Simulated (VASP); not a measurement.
Set up this calculation in VASP 6.6.1, as the native input.

* Task: single point
* Functional: PBEsol
* Potentials or basis: VASP PAW PBE potentials, release 64 (Cs_sv)
* Cutoff: 520 eV
* k mesh: 5 × 5 × 7
* Occupations: fermi-dirac, width 0.08 eV
* Spin: no spin polarisation
* Dipole correction: no
* Further INCAR settings: ALGO = Normal; EDIFF = 1e-06; NBANDS = 20

The structure of Cs lies in POSCAR:

```
Cs
1.0
    7.3677998641      0.0000000000      0.0000000000
   -3.6838999320      6.3807018523      0.0000000000
    0.0000000000      0.0000000000      4.4086680816
Cs
3
Direct
    0.0000000000      0.0000000000      0.0000000000
    0.3333333333      0.6666666667      0.5000000000
    0.6666666667      0.3333333333      0.5000000000
```

This isn't the form of Cs at room conditions, which is bcc.

These files were run (other wordings do the same):

INCAR

```
PREC     = Accurate       # precision mode
ENCUT    = 520            # plane-wave cutoff, eV
EDIFF    = 1E-6           # SCF threshold, eV
ISMEAR   = -1             # smearing method
SIGMA    = 0.08           # smearing width, eV
LREAL    = F              # projectors in reciprocal space
LASPH    = T              # aspherical terms in the spheres
NELM     = 60             # most SCF steps
ALGO     = Normal         # electronic algorithm
ISIF     = 2              # what is computed and relaxed
LWAVE    = F              # write WAVECAR
LCHARG   = F              # write CHGCAR
GGA      = PS             # functional
NBANDS   = 20             # bands
```

KPOINTS

```
Automatic mesh
0
Gamma
  5 5 7
```

Potentials or basis: VASP PAW PBE potentials, release 64 (Cs_sv).

Run with:

```bash
$ cat potpaw_PBE.64/Cs_sv/POTCAR > POTCAR
$ mpirun -np 1 vasp_std > vasp.out
```

Results of the run:

```
Pressure               : 1.8 GPa
Band gap on the k mesh : zero (an odd number of electrons rules out a gap without spin polarisation)
```

Caveat: the PAW data sets were made with another functional, which shifts forces and pressure a little; spin-orbit coupling is left out, which moves the levels of the heavy elements.

It took 42 s on 1 thread of Intel Xeon 8481C, with other jobs on the host, peak memory 0.34 GiB.
